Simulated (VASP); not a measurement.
# Nb (Fm-3m) in VASP: single point with PBE

Aim: the single point of Nb with PBE.

Program: VASP 6.6.1. These are calculated values, not measurements. Logs are shortened: lines on timing, memory, paths and dates and some standing lists are left out, and cuts for length are marked.

**1. The cell of the first run**

It takes space group Fm-3m (No. 225, cubic). The conventional cell has a = 4.226 Å, b = 4.226 Å, c = 4.226 Å, α = 90.00°, β = 90.00°, γ = 90.00°. Nb (site symmetry m-3m) has 12 Nb at 2.99 Å within 3.9 Å.

This isn't the form of Nb at room conditions, which is bcc.

**2. Single point, PBE**

Input file INCAR:

```
SYSTEM = Nb
PREC     = Accurate       ! precision mode
ENCUT    = 500            ! plane-wave cutoff, eV
EDIFF    = 1E-6           ! SCF threshold, eV
ISMEAR   = -1             ! smearing method
SIGMA    = 0.05           ! smearing width, eV
LREAL    = .False.        ! projectors in reciprocal space
LASPH    = .True.         ! aspherical terms in the spheres
NELM     = 120            ! most SCF steps
ALGO     = Normal         ! electronic algorithm
ISIF     = 2              ! what is computed and relaxed
LWAVE    = .False.        ! write WAVECAR
LCHARG   = .False.        ! write CHGCAR
GGA      = PE             ! functional
NBANDS   = 34             ! bands
GGA_COMPAT= .False.
```

Input file KPOINTS:

```
Automatic mesh
0
Gamma
  5 5 5
  0 0 0
```

Input file POSCAR:

```
Nb
1.0
    4.2255969560      0.0000000000      0.0000000000
    0.0000000000      4.2255969560      0.0000000000
    0.0000000000      0.0000000000      4.2255969560
Nb
4
Direct
    0.0000000000      0.0000000000      0.0000000000
    0.0000000000      0.5000000000      0.5000000000
    0.5000000000      0.0000000000      0.5000000000
    0.5000000000      0.5000000000      0.0000000000
```

Potentials or basis: VASP PAW PBE potentials, release 64 (Nb_sv).

The run is started by

```
> cat potpaw_PBE.64/Nb_sv/POTCAR > POTCAR
> mpirun -np 1 vasp_std > vasp.out
```

OUTCAR:

```text
SYSTEM = Nb
   PREC = Accurate
   ENCUT = 500
   EDIFF = 1E-6
   ISMEAR = -1
   LREAL = .False.
   LASPH = .True.
   NELM = 120
   ISIF = 2
   GGA = PE

 ion  position               nearest neighbor table
   1  0.000  0.000  0.000-   2 2.99   3 2.99   4 2.99   2 2.99   3 2.99   2 2.99   4 2.99   2 2.99
                             3 2.99   4 2.99   3 2.99   4 2.99
   2  0.000  0.500  0.500-   1 2.99   3 2.99   4 2.99   1 2.99   4 2.99   1 2.99   3 2.99   1 2.99
                             3 2.99   4 2.99   4 2.99   3 2.99
   3  0.500  0.000  0.500-   1 2.99   2 2.99   4 2.99   1 2.99   4 2.99   2 2.99   4 2.99   4 2.99
                             1 2.99   2 2.99   1 2.99   2 2.99
   4  0.500  0.500  0.000-   1 2.99   2 2.99   3 2.99   2 2.99   3 2.99   1 2.99   3 2.99   3 2.99
                             1 2.99   2 2.99   2 2.99   1 2.99

  LATTYP: Found a simple cubic cell.
 ALAT       =     4.2255969560

  Lattice vectors:

 A1 = (   4.2255969560,   0.0000000000,   0.0000000000)
 A2 = (   0.0000000000,   4.2255969560,   0.0000000000)
 A3 = (   0.0000000000,   0.0000000000,   4.2255969560)

Analysis of symmetry for initial positions (statically):
=====================================================================
 Subroutine PRICEL returns following result:

  LATTYP: Found a face centered cubic cell.
 ALAT       =     4.2255969560

  Lattice vectors:

 A1 = (   2.1127984780,  -2.1127984780,   0.0000000000)
 A2 = (   2.1127984780,   0.0000000000,   2.1127984780)
 A3 = (   0.0000000000,  -2.1127984780,   2.1127984780)

   4 primitive cells build up your supercell.

 Routine SETGRP: Setting up the symmetry group for a
 simple cubic supercell.

 Subroutine GETGRP returns: Found 48 space group operations
 (whereof 48 operations were pure point group operations)
 out of a pool of 48 trial point group operations.

The static configuration has the point symmetry O_h .

Analysis of symmetry for dynamics (positions and initial velocities):
=====================================================================
 Subroutine PRICEL returns following result:

  LATTYP: Found a face centered cubic cell.
 ALAT       =     4.2255969560

  Lattice vectors:

 A1 = (   2.1127984780,  -2.1127984780,   0.0000000000)
 A2 = (   2.1127984780,   0.0000000000,   2.1127984780)
 A3 = (   0.0000000000,  -2.1127984780,   2.1127984780)

   4 primitive cells build up your supercell.

[... 87 lines left out ...]
   LASPH  =      T    aspherical Exc in radial PAW
   ENCUT  =  500.0 eV  36.75 Ry    6.06 a.u.   7.70  7.70  7.70*2*pi/ulx,y,z
   NELM   =    120;   NELMIN=  2; NELMDL= -5     # of ELM steps
   EDIFF  = 0.1E-05   stopping-criterion for ELM
   LREAL  =      F    real-space projection
   EDIFFG = 0.1E-04   stopping-criterion for IOM
   NSW    =      0    number of steps for IOM
   IBRION =     -1    ionic relax: 0-MD 1-quasi-New 2-CG
   NFREE  =      0    steps in history (QN), initial steepest desc. (CG)
   ISIF   =      2    stress and relaxation
   ISYM   =      2    0-nonsym 1-usesym 2-fastsym
   POTIM  = 0.5000    time-step for ionic-motion
   TEBEG  =    0.0;   TEEND  =   0.0 temperature during run
   PSTRESS=    0.0 pullay stress
   NELECT =      52.0000    total number of electrons
   NUPDOWN=      -1.0000    fix difference up-down
   EMIN   =  10.00;   EMAX   =-10.00  energy-range for DOS
   EFERMI =   0.00;   METHOD = LEGACY
   ISMEAR =    -1;   SIGMA  =   0.05  broadening in eV -4-tet -1-fermi 0-gaus
   EFERMI_NEDOS =   21; number of points for ismear=-14 and -15
   IALGO  =     38    algorithm
   IMIX   =      4    mixing-type and parameters
     AMIX     =   0.40;   BMIX     =  1.00
     AMIX_MAG =   1.60;   BMIX_MAG =  1.00
  volume/ion in A,a.u.               =      18.86       127.29
  Fermi-wavevector in a.u.,A,eV,Ry     =   1.446065  2.732667 28.451205  2.091105
  Thomas-Fermi vector in A             =   2.564176
   LORBIT       =      0    0 simple, 1 ext, 2 COOP (PROOUT), +10 PAW based schemes
   GGA     = PE    functional components
   LHFCALC =     F    Hartree Fock is set to
   AEXX    =    0.0000 exact exchange contribution
   IVDW    =     0    specifies the selected vdW correction
   LEPSILON=     F    determine dielectric tensor
   LRPA    =     F    only Hartree local field effects (RPA)
 non-spin polarized calculation
  energy-cutoff  :      500.00
  volume of cell :       75.45
 maximum number of plane-waves:      1935
 NGX is ok and might be reduce to    32

 number of electron      52.0000008 magnetization

 Free energy of the ion-electron system (eV)
  ---------------------------------------------------
  ext. energy  EPLUGINS =         0.00000000
  ---------------------------------------------------
  free energy    TOTEN  =       -39.61780368 eV

  energy without entropy =      -39.56952847  energy(sigma->0) =      -39.59366607

 E-fermi :  10.8380     XC(G=0): -12.2686

 val. band max:       10.8138844743   @ k =   0.4000   0.2000   0.0000
 cond. band min:      10.8480088179   @ k =   0.4000   0.4000   0.2000
 fundamental gap:      0.0341243436
 Fermi energy:        10.8379977508

 k-point     1 :       0.0000    0.0000    0.0000
  band No.  band energies     occupation
      1     -43.9243      2.00000
      2     -43.6736      2.00000
      3     -43.6736      2.00000
      4     -43.6736      2.00000
      5     -20.4078      2.00000
      6     -20.4078      2.00000
[... 359 lines left out ...]
     33      15.0321      0.00000
     34      15.0594      0.00000

------------------------ aborting loop because EDIFF is reached ----------------------------------------

  FORCE on cell =-STRESS in cart. coord.  units (eV):
  Direction    XX          YY          ZZ          XY          YZ          ZX
  --------------------------------------------------------------------------------------
  -------------------------------------------------------------------------------------
  Total       -0.1874797     -0.1874797     -0.1874797      0.0000000      0.0000000     -0.0000000
  in kB       -3.9810774     -3.9810774     -3.9810774      0.0000000      0.0000000     -0.0000000
  external PRESSURE =      -3.9810774 kB  Pullay stress =       0.0000000 kB

 VOLUME and BASIS-vectors are now :
 -----------------------------------------------------------------------------
  energy-cutoff  :      500.00
  volume of cell :       75.45
      direct lattice vectors                 reciprocal lattice vectors
     4.225596956  0.000000000  0.000000000     0.236652954  0.000000000  0.000000000
     0.000000000  4.225596956  0.000000000     0.000000000  0.236652954  0.000000000
     0.000000000  0.000000000  4.225596956     0.000000000  0.000000000  0.236652954

 POSITION                                       TOTAL-FORCE (eV/Angst)
 -----------------------------------------------------------------------------------
      0.00000      0.00000      0.00000         0.000000     -0.000000     -0.000000
      0.00000      2.11280      2.11280        -0.000000      0.000000     -0.000000
      2.11280      0.00000      2.11280         0.000000      0.000000      0.000000
      2.11280      2.11280      0.00000        -0.000000      0.000000     -0.000000
 -----------------------------------------------------------------------------------
    total drift:                                0.000000     -0.000000     -0.000000

  FREE ENERGIE OF THE ION-ELECTRON SYSTEM (eV)
  ---------------------------------------------------
  free  energy   TOTEN  =       -39.6178036755 eV

  energy  without entropy=      -39.5695284733  energy(sigma->0) =      -39.59366607
```

OSZICAR:

```text
N       E                     dE             d eps       ncg     rms          rms(c)
DAV:   1     0.670381149820E+03    0.67038E+03   -0.28051E+04   680   0.156E+03
DAV:   2     0.114052549845E+02   -0.65898E+03   -0.64524E+03   786   0.653E+02
DAV:   3    -0.383626355649E+02   -0.49768E+02   -0.48008E+02  1200   0.129E+02
DAV:   4    -0.413175509896E+02   -0.29549E+01   -0.29206E+01  1080   0.301E+01
DAV:   5    -0.415114295980E+02   -0.19388E+00   -0.19326E+00  1144   0.725E+00    0.132E+01
DAV:   6    -0.397939515104E+02    0.17175E+01   -0.35026E+00   944   0.143E+01    0.456E+00
DAV:   7    -0.395918202447E+02    0.20213E+00   -0.15773E+00  1160   0.840E+00    0.230E+00
DAV:   8    -0.396176988618E+02   -0.25879E-01   -0.13125E-01   960   0.241E+00    0.522E-01
DAV:   9    -0.396177635677E+02   -0.64706E-04   -0.23992E-02   968   0.136E+00    0.100E-01
DAV:  10    -0.396178046727E+02   -0.41105E-04   -0.20337E-03  1080   0.292E-01    0.522E-02
DAV:  11    -0.396178008183E+02    0.38543E-05   -0.24473E-04   952   0.159E-01    0.763E-03
DAV:  12    -0.396178032681E+02   -0.24498E-05   -0.18970E-05  1104   0.259E-02    0.379E-03
DAV:  13    -0.396178036755E+02   -0.40737E-06   -0.90321E-07   568   0.988E-03
   1 F= -.39617804E+02 E0= -.39593666E+02  d E =-.482752E-01
```

Run time: 22 s. Hardware: 1 thread of Intel Xeon 8481C, shared host; peak memory 0.17 GiB.

Results:

| Item | Value |
| --- | --- |
| Free energy | -39.6178 eV |
| Pressure | -0.4 GPa |
| Band gap on the k mesh | zero (bands 26 and 27 overlap by 1.26 eV) |

Levels at points of the mesh, in eV from the Fermi level:
| k point | band 21 | band 22 | band 23 | band 24 | band 25 | band 26 | band 27 | band 28 | band 29 | band 30 |
| --- | --- | --- | --- | --- | --- | --- | --- | --- | --- | --- |
| (0.00, 0.00, 0.00) | -3.24 | -3.24 | -3.24 | 0.16 | 0.16 | 0.16 | 2.73 | 2.73 | 3.61 | 3.61 |

The gap in the log of VASP goes by the Fermi energy; the results here count the filled bands.